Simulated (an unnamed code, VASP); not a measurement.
# One calculation of MgZrH4, two programs

```
Mg Zr H
1.0
     4.24481    0.00000    0.00000
     0.00000    4.24481    0.00000
     0.00000    0.00000    4.24481
Mg Zr H
1 1 4
Direct
  0.50000 0.50000 0.50000
  0.00000 0.00000 0.00000
  0.74251 0.74251 0.74251
  0.25749 0.25749 0.74251
  0.25749 0.74251 0.25749
  0.74251 0.25749 0.25749
```

Alike in both runs: functional PBE; k mesh 3 × 3 × 3; occupations gaussian, width 0.15 eV; no spin polarisation.

The unnamed code relaxed the structure, and its values are those at the end. VASP's run is a single point on that final structure, the one shown.

|  | VASP | unnamed code |
| --- | --- | --- |
| version | VASP 6.6.1 | unnamed code |
| potentials or method | VASP PAW PBE potentials, release 64 (Mg, Zr_sv, H) | scalar-relativistic, plane waves, PAW |
| plane-wave cutoff (eV) | 600 | 420 |
| valence electrons in the cell | 18 | 26 |

VASP gave:

| Quantity | Value |
| --- | --- |
| gap on the k mesh at the Fermi level (eV) | none |
| pressure (GPa) | -0.2 |
| rms of the force components (eV/Å) | 0.020 |

Task: Estimate the unnamed code's values.

Result: gap on the k mesh at the Fermi level (eV): none; pressure (GPa): -0.2; rms of the force components (eV/Å): 0.019.

A gap of «none» marks a metal or a gap that the smearing closes. The functional is the same, so the differences come from potentials, cutoffs and numerics. VASP's potentials hold 18 valence electrons a cell and the unnamed code's 26, so a difference there can come from the potentials and not from the codes.

The k mesh is coarse, so the values compare programs but aren't converged.

Cost of the runs:

- unnamed code: 3.2 s of wall time on 1 thread of an Intel Xeon 6975P-C (Granite Rapids), started by `dft run input.yaml --threads 1 --pin off --max-ram 2560MiB --backend cpu --events-out ev --progress --plain --runs-dir out`.

Each time is that of a single run on a host shared with other jobs, which can slow it. The unnamed code's time covers its whole relaxation, of 6 steps. The unnamed code was a development build. These times show the scale of the cost.
